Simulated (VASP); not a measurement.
# NbC (Fm-3m) in VASP: notebook

NbC is run at these levels: PBE+D4, PBE; tasks: single point.

All numbers are computed with VASP 6.6.1; they aren't measurements. Logs are shortened: lines on timing, memory, paths and dates and some standing lists are left out, and cuts for length are marked.

**1. The cell of the first run**

It takes space group Fm-3m (No. 225, cubic). Conventional cell: a = 4.485 Å, b = 4.485 Å, c = 4.485 Å, α = 90.00°, β = 90.00°, γ = 90.00°. Nb (site symmetry m-3m) has 6 C at 2.24 Å within 3.0 Å. C (site symmetry m-3m) has 6 Nb at 2.24 Å within 3.0 Å.

**2. Single point, PBE+D4, non-collinear spin, zero start, spin-orbit coupling**

The input, INCAR:

```
SYSTEM = NbC
  PREC = Accurate
  ENCUT = 600
  EDIFF = 1E-6
  ISMEAR = 0
  SIGMA = 0.05
  LREAL = .False.
  LASPH = .True.
  NELM = 200
  ALGO = Normal
  ISIF = 2
  LWAVE = .False.
  LCHARG = .False.
  MAGMOM = 0 0 0 0 0 0
  LORBIT = 11
  LSORBIT = .True.
  GGA_COMPAT = .False.
  LORBMOM = .True.
  LMAXMIX = 4
  GGA = PE
  IVDW = 13
  NBANDS = 29
```

The input, KPOINTS:

```
regular mesh
0
Gamma
  14 14 14
  0 0 0
```

The input, POSCAR:

```
NbC
1.0
    0.0000000000      2.2424845985      2.2424845985
    2.2424845985      0.0000000000      2.2424845985
    2.2424845985      2.2424845985      0.0000000000
Nb C
1 1
Direct
    0.0000000000      0.0000000000      0.0000000000
    0.5000000000      0.5000000000      0.5000000000
```

Potentials or basis: VASP PAW PBE potentials, release 64 (Nb_sv, C).

Run with:

```
$ cat potpaw_PBE.64/Nb_sv/POTCAR potpaw_PBE.64/C/POTCAR > POTCAR
$ mpirun -np 1 vasp_ncl > vasp.out
```

OUTCAR:

```text
SYSTEM = NbC
   PREC = Accurate
   ENCUT = 600
   EDIFF = 1E-6
   ISMEAR = 0
   LREAL = .False.
   LASPH = .True.
   NELM = 200
   ISIF = 2
   LORBIT = 11
   LSORBIT = .True.
   GGA = PE
   IVDW = 13

 ion  position               nearest neighbor table
   1  0.000  0.000  0.000-   2 2.24   2 2.24   2 2.24   2 2.24   2 2.24   2 2.24
   2  0.500  0.500  0.500-   1 2.24   1 2.24   1 2.24   1 2.24   1 2.24   1 2.24

  LATTYP: Found a face centered cubic cell.
 ALAT       =     4.4849691970

  Lattice vectors:

 A1 = (   0.0000000000,   2.2424845985,   2.2424845985)
 A2 = (   2.2424845985,   0.0000000000,   2.2424845985)
 A3 = (   2.2424845985,   2.2424845985,   0.0000000000)

Analysis of symmetry for initial positions (statically):
=====================================================================
 Subroutine PRICEL returns:
 Original cell was already a primitive cell.

 Routine SETGRP: Setting up the symmetry group for a
 face centered cubic supercell.

 Subroutine GETGRP returns: Found 48 space group operations
 (whereof 48 operations were pure point group operations)
 out of a pool of 48 trial point group operations.

The static configuration has the point symmetry O_h .

Analysis of symmetry for dynamics (positions and initial velocities):
=====================================================================
 Subroutine PRICEL returns:
 Original cell was already a primitive cell.

 Routine SETGRP: Setting up the symmetry group for a
 face centered cubic supercell.

 Subroutine GETGRP returns: Found 48 space group operations
 (whereof 48 operations were pure point group operations)
 out of a pool of 48 trial point group operations.

The dynamic configuration has the point symmetry O_h .

Analysis of structural, dynamic, and magnetic symmetry:
=====================================================================
 Subroutine PRICEL returns:
 Original cell was already a primitive cell.

 Routine SETGRP: Setting up the symmetry group for a
 face centered cubic supercell.

 Subroutine GETGRP returns: Found 48 space group operations
 (whereof 48 operations were pure point group operations)
 out of a pool of 48 trial point group operations.

[... 953 lines left out ...]
 -----------------------------------------------------------------------------------
      0.00000      0.00000      0.00000         0.000000      0.000000      0.000000
      2.24248      2.24248      2.24248        -0.000000     -0.000000     -0.000000
 -----------------------------------------------------------------------------------
    total drift:                               -0.000000      0.000000      0.000000

  FREE ENERGIE OF THE ION-ELECTRON SYSTEM (eV)
  ---------------------------------------------------
  free  energy   TOTEN  =       -21.2930298904 eV

  energy  without entropy=      -21.2913976528  energy(sigma->0) =      -21.29221377

 orbital moment (x)

 # of ion     p       d       tot
 ----------------------------------------
  1         0.000   0.000   0.000
  2        -0.000   0.000  -0.000
 ----------------------------------------
           -0.000   0.000   0.000

 orbital moment (y)

 # of ion     p       d       tot
 ----------------------------------------
  1        -0.000   0.000   0.000
  2        -0.000   0.000  -0.000
 ----------------------------------------
           -0.000   0.000   0.000

 orbital moment (z)

 # of ion     p       d       tot
 ----------------------------------------
  1         0.000   0.000   0.000
  2        -0.000   0.000  -0.000
 ----------------------------------------
           -0.000   0.000  -0.000

 Spin-Orbit-Coupling matrix elements

 Ion:    1  E_soc:     -0.1647793
 l=   1
     0.0000000    -0.0259179    -0.0259179
    -0.0259179     0.0000000    -0.0259179
    -0.0259179    -0.0259179     0.0000000
 l=   2
     0.0000000    -0.0003322     0.0000000    -0.0003322    -0.0012131
    -0.0003322     0.0000000    -0.0009098    -0.0003322    -0.0003033
     0.0000000    -0.0009098     0.0000000    -0.0009098     0.0000000
    -0.0003322    -0.0003322    -0.0009098     0.0000000    -0.0003033
    -0.0012131    -0.0003033     0.0000000    -0.0003033     0.0000000
 l=   3
     0.0000000     0.0000000     0.0000000     0.0000000     0.0000000     0.0000000     0.0000000
     0.0000000     0.0000000     0.0000000     0.0000000     0.0000000     0.0000000     0.0000000
     0.0000000     0.0000000     0.0000000     0.0000000     0.0000000     0.0000000     0.0000000
     0.0000000     0.0000000     0.0000000     0.0000000     0.0000000     0.0000000     0.0000000
     0.0000000     0.0000000     0.0000000     0.0000000     0.0000000     0.0000000     0.0000000
     0.0000000     0.0000000     0.0000000     0.0000000     0.0000000     0.0000000     0.0000000
     0.0000000     0.0000000     0.0000000     0.0000000     0.0000000     0.0000000     0.0000000

 Ion:    2  E_soc:     -0.0000823
 l=   1
     0.0000000    -0.0000137    -0.0000137
    -0.0000137     0.0000000    -0.0000137
    -0.0000137    -0.0000137     0.0000000
 l=   2
     0.0000000     0.0000000     0.0000000     0.0000000     0.0000000
     0.0000000     0.0000000     0.0000000     0.0000000     0.0000000
     0.0000000     0.0000000     0.0000000     0.0000000     0.0000000
     0.0000000     0.0000000     0.0000000     0.0000000     0.0000000
     0.0000000     0.0000000     0.0000000     0.0000000     0.0000000
 l=   3
     0.0000000     0.0000000     0.0000000     0.0000000     0.0000000     0.0000000     0.0000000
     0.0000000     0.0000000     0.0000000     0.0000000     0.0000000     0.0000000     0.0000000
     0.0000000     0.0000000     0.0000000     0.0000000     0.0000000     0.0000000     0.0000000
     0.0000000     0.0000000     0.0000000     0.0000000     0.0000000     0.0000000     0.0000000
     0.0000000     0.0000000     0.0000000     0.0000000     0.0000000     0.0000000     0.0000000
     0.0000000     0.0000000     0.0000000     0.0000000     0.0000000     0.0000000     0.0000000
     0.0000000     0.0000000     0.0000000     0.0000000     0.0000000     0.0000000     0.0000000

 total charge

# of ion       s       p       d       tot
------------------------------------------
    1        2.164   6.081   2.381  10.626
    2        0.878   1.529   0.000   2.406
--------------------------------------------------
tot          3.042   7.609   2.381  13.033

 magnetization (x)

# of ion       s       p       d       tot
------------------------------------------
    1        0.000   0.000   0.000   0.000
    2       -0.000  -0.000   0.000  -0.000
--------------------------------------------------
tot         -0.000  -0.000   0.000  -0.000

 magnetization (y)

# of ion       s       p       d       tot
------------------------------------------
    1        0.000  -0.000   0.000   0.000
    2        0.000  -0.000   0.000   0.000
--------------------------------------------------
tot          0.000  -0.000   0.000   0.000

 magnetization (z)

# of ion       s       p       d       tot
------------------------------------------
    1        0.000  -0.000   0.000   0.000
    2       -0.000  -0.000   0.000  -0.000
--------------------------------------------------
tot          0.000  -0.000   0.000  -0.000
```

stdout:

```text
POSCAR found type information on POSCAR NbC
 POSCAR found :  2 types and       2 ions
 scaLAPACK will be used
 LDA part: xc-table for (Slater+PW92), standard interpolation
 POSCAR, INCAR and KPOINTS ok, starting setup
 FFT: planning ... GRIDC
 FFT: planning ... GRID_SOFT
 FFT: planning ... GRID
 WAVECAR not read
 entering main loop
```

Run time: 8.7 min. Hardware: 1 thread of Oxide Virtual Turin-like, shared host; peak memory 0.29 GiB.

What came out:

- Free energy: -21.2930 eV
- Pressure: -5.6 GPa
- Net moment: 0.00 μB per cell
- Valence electrons inside the program's atomic spheres: Nb 10.63; C 2.41
- Dispersion energy per atom: -0.332 eV

Moments on the atoms (μB; x, y, z):
```
Nb  0.00 0.00 0.00
C   0.00 0.00 0.00
```

Caveat: the cell stands under tension.

**3. Single point, PBE, non-collinear spin, zero start, spin-orbit coupling**

The input, INCAR:

```
PREC = Accurate
ENCUT = 600
EDIFF = 1E-6
ISMEAR = -1
SIGMA = 0.025
LREAL = F
LASPH = T
NELM = 200
ALGO = Normal
ISIF = 2
LWAVE = F
LCHARG = F
MAGMOM = 0 0 0 0 0 0
LORBIT = 11
LSORBIT = T
GGA_COMPAT = F
LORBMOM = T
LMAXMIX = 4
GGA = PE
NBANDS = 29
```

The input, KPOINTS:

```
Automatic mesh
0
Gamma
  14 14 14
```

POSCAR is that of step 2.

Potentials or basis: VASP PAW PBE potentials, release 64 (Nb_sv, C).

Run with:

```
$ cat potpaw_PBE.64/Nb_sv/POTCAR potpaw_PBE.64/C/POTCAR > POTCAR
$ mpirun -np 1 vasp_ncl > vasp.out
```

Run time: 8.2 min. Hardware: 1 thread of Oxide Virtual Turin-like, shared host; peak memory 0.29 GiB.

Results (log left out):

```
Free energy                                           : -20.6296 eV
Pressure                                              : -0.5 GPa
Net moment                                            : 0.00 μB per cell
Valence electrons inside the program's atomic spheres : Nb 10.63; C 2.41
```

Moments on the atoms (μB; x, y, z):
```
Nb  0.00 0.00 0.00
C   0.00 0.00 0.00
```

**4. Single point, PBE, non-collinear spin, zero start, spin-orbit coupling**

The input, INCAR:

```
ALGO = Normal ; EDIFF = 1E-6
ENCUT = 600 ; GGA = PE
GGA_COMPAT = False ; ISIF = 2
ISMEAR = 0 ; LASPH = True
LCHARG = False ; LMAXMIX = 4
LNONCOLLINEAR = True ; LORBIT = 11
LORBMOM = True ; LREAL = False
LSORBIT = True ; LWAVE = False
MAGMOM = 0 0 0 0 0 0 ; NBANDS = 29
NELM = 200 ; PREC = Accurate
SIGMA = 0.05
```

The input, KPOINTS:

```
k-points
0
Gamma
  14 14 14
```

POSCAR is that of step 3.

Run with:

```
$ cat potpaw_PBE.64/Nb_sv/POTCAR potpaw_PBE.64/C/POTCAR > POTCAR
$ mpirun -np 1 vasp_ncl > vasp.out
```

It took 8.4 min on 1 thread of Oxide Virtual Turin-like, shared host; peak memory 0.29 GiB.

Results (log left out):

```
Free energy                                           : -20.6291 eV
Pressure                                              : -0.5 GPa
Net moment                                            : 0.00 μB per cell
Valence electrons inside the program's atomic spheres : Nb 10.63; C 2.41
```

Moments on the atoms (μB; x, y, z):
```
Nb  0.00 0.00 0.00
C   0.00 0.00 0.00
```

**5. Single point, PBE, non-collinear spin, zero start, spin-orbit coupling (11.32 Å³/atom)**

This run uses another cell than the first one, of 11.32 Å³/atom.

The input, INCAR:

```
ALGO     = Normal         # electronic algorithm
EDIFF    = 1E-6           # SCF threshold, eV
ENCUT    = 600            # plane-wave cutoff, eV
GGA      = PE             # functional
GGA_COMPAT= F            
ISIF     = 2              # what is computed and relaxed
ISMEAR   = 0              # smearing method
LASPH    = T              # aspherical terms in the spheres
LCHARG   = F              # write CHGCAR
LMAXMIX  = 4              # l up to which the mixer works
LNONCOLLINEAR= T              # non-collinear magnetism
LORBIT   = 11             # projections on sites
LORBMOM  = T            
LREAL    = F              # projectors in reciprocal space
LSORBIT  = T              # spin-orbit coupling
LWAVE    = F              # write WAVECAR
MAGMOM   = 0 0 0 0 0 0    # initial moments
NBANDS   = 29             # bands
NELM     = 200            # most SCF steps
PREC     = Accurate       # precision mode
SIGMA    = 0.05           # smearing width, eV
```

KPOINTS is that of step 4.

The input, POSCAR:

```
NbC
1.0
    0.0000000000      2.2453063872      2.2453063872
    2.2453063872      0.0000000000      2.2453063872
    2.2453063872      2.2453063872      0.0000000000
Nb C
1 1
Direct
    0.0000000000      0.0000000000      0.0000000000
    0.5000000000      0.5000000000      0.5000000000
```

Run with:

```
$ cat potpaw_PBE.64/Nb_sv/POTCAR potpaw_PBE.64/C/POTCAR > POTCAR
$ mpirun -np 1 vasp_ncl > vasp.out
```

It took 5.9 min on 1 thread of Oxide Virtual Turin-like, shared host; peak memory 0.29 GiB.

Results (log left out):

| Property | Result |
| --- | --- |
| Free energy | -20.6287 eV |
| Pressure | -1.7 GPa |
| Net moment | 0.00 μB per cell |
| Valence electrons inside the program's atomic spheres | Nb 10.62; C 2.40 |

Moments on the atoms (μB; x, y, z):
```
Nb  0.00 0.00 0.00
C   0.00 0.00 0.00
```

**6. Overview**

```csv
level,cell,smearing,pressure (GPa),moment (μB)
PBE+D4,"a = 3.171 Å, angles 60.0°, 2 atoms",gaussian 0.05 eV,-5.6,0.00
PBE,"a = 3.171 Å, angles 60.0°, 2 atoms",fermi-dirac 0.025 eV,-0.5,0.00
PBE,"a = 3.171 Å, angles 60.0°, 2 atoms",gaussian 0.05 eV,-0.5,0.00
PBE,"a = 3.175 Å, angles 60.0°, 2 atoms",gaussian 0.05 eV,-1.7,0.00
```

Alike in all rows: task single point; potentials or basis VASP PAW PBE potentials, release 64 (Nb_sv, C); spin non-collinear, zero start, SOC; k mesh 14 × 14 × 14; cutoff (eV) 600.

The pressure there spans -5.6 GPa (PBE+D4) to -0.5 GPa (PBE); a positive pressure means that this level wants a larger cell, a negative one a smaller.

Caveats: the cell stands under tension (at least some runs).

Total energies depend on the potentials used, so only differences within one code and one set of settings carry meaning.
